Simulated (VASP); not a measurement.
Wanted: the native input for a VASP 6.6.1 run.

| Property | Result |
| --- | --- |
| Task | G0W0 quasiparticle levels |
| Functional | PBE |
| Potentials or basis | VASP PAW PBE potentials, release 64 (K_sv_GW, Br_GW) |
| Cutoff | 500 eV |
| k mesh | 4 × 4 × 4 |
| Occupations | gaussian, width 0.01 eV |
| Spin | no spin polarisation |
| Dipole correction | no |
| GW scheme | G0W0 |
| GW iterations | 1 |
| Cutoff of the response function | 150 |
| Frequency points | 96 |
| Empty bands | 418 |
| Further INCAR settings | ALGO = EVGW0; EDIFF = 1e-08; NBANDS = 426 |

The system is KBr.

```xyz
2
Lattice="0.0000 3.6883 3.6883 3.6883 0.0000 3.6883 3.6883 3.6883 0.0000" Properties=species:S:1:pos:R:3 pbc="T T T"
K     0.0000    0.0000    0.0000
Br    1.8441    1.8441    1.8441
```

One way to write it, as run:

POSCAR

```
KBr
1.0
    0.0000000000      3.6882992942      3.6882992942
    3.6882992942      0.0000000000      3.6882992942
    3.6882992942      3.6882992942      0.0000000000
K Br
1 1
Direct
    0.0000000000      0.0000000000      0.0000000000
    0.2500000000      0.2500000000      0.2500000000
```

INCAR.step1

```
ALGO = Normal ; EDIFF = 1E-8
ENCUT = 500 ; GGA = PE
ISMEAR = 0 ; LASPH = True
LCHARG = False ; LREAL = False
LWAVE = True ; NELM = 100
PREC = Accurate ; SIGMA = 0.01
```

INCAR.step2

```
ALGO = Exact ; EDIFF = 1E-8
ENCUT = 500 ; GGA = PE
ISMEAR = 0 ; ISTART = 1
LASPH = True ; LCHARG = False
LOPTICS = True ; LREAL = False
LWAVE = True ; NBANDS = 426
NELM = 1 ; PREC = Accurate
SIGMA = 0.01
```

INCAR.step3

```
ALGO = EVGW0 ; EDIFF = 1E-8
ENCUT = 500 ; ENCUTGW = 150.0
GGA = PE ; ISMEAR = 0
ISTART = 1 ; LASPH = True
LCHARG = False ; LREAL = False
LWAVE = False ; NBANDS = 426
NBANDSGW = 16 ; NELMGW = 1
NOMEGA = 96 ; OMEGAMAX = 20
PREC = Accurate ; PRECFOCK = Fast
SIGMA = 0.01
```

KPOINTS

```
k-points
0
Gamma
  4 4 4
```

Potentials or basis: VASP PAW PBE potentials, release 64 (K_sv_GW, Br_GW).

The run is started by

```bash
$ cat potpaw_PBE.64/K_sv_GW/POTCAR potpaw_PBE.64/Br_GW/POTCAR > POTCAR
$ cp INCAR.step1 INCAR
$ mpirun -np 1 vasp_std > vasp.out
$ cp INCAR.step2 INCAR
$ mpirun -np 1 vasp_std > vasp.out
$ cp INCAR.step3 INCAR
$ mpirun -np 1 vasp_std > vasp.out
```

It gave:

```json
{
  "Quasiparticle gap": "7.19 eV",
  "Least direct quasiparticle gap": "7.20 eV",
  "Band gap of the starting levels on the mesh": "4.28 eV",
  "Least direct gap of the starting levels on the mesh": "4.30 eV"
}
```

Caveat: the k points lie up to 0.37 Å⁻¹ apart; bands, screening cutoff and mesh are small and nothing is extrapolated, so the quasiparticle values aren't converged; the structure was generated, so it needn't be the stable form of KBr.

Run time: 11 min on 1 thread of Intel(R) Xeon(R) 6975P-C (Granite Rapids), with other jobs on the host, peak memory 1.9 GiB.
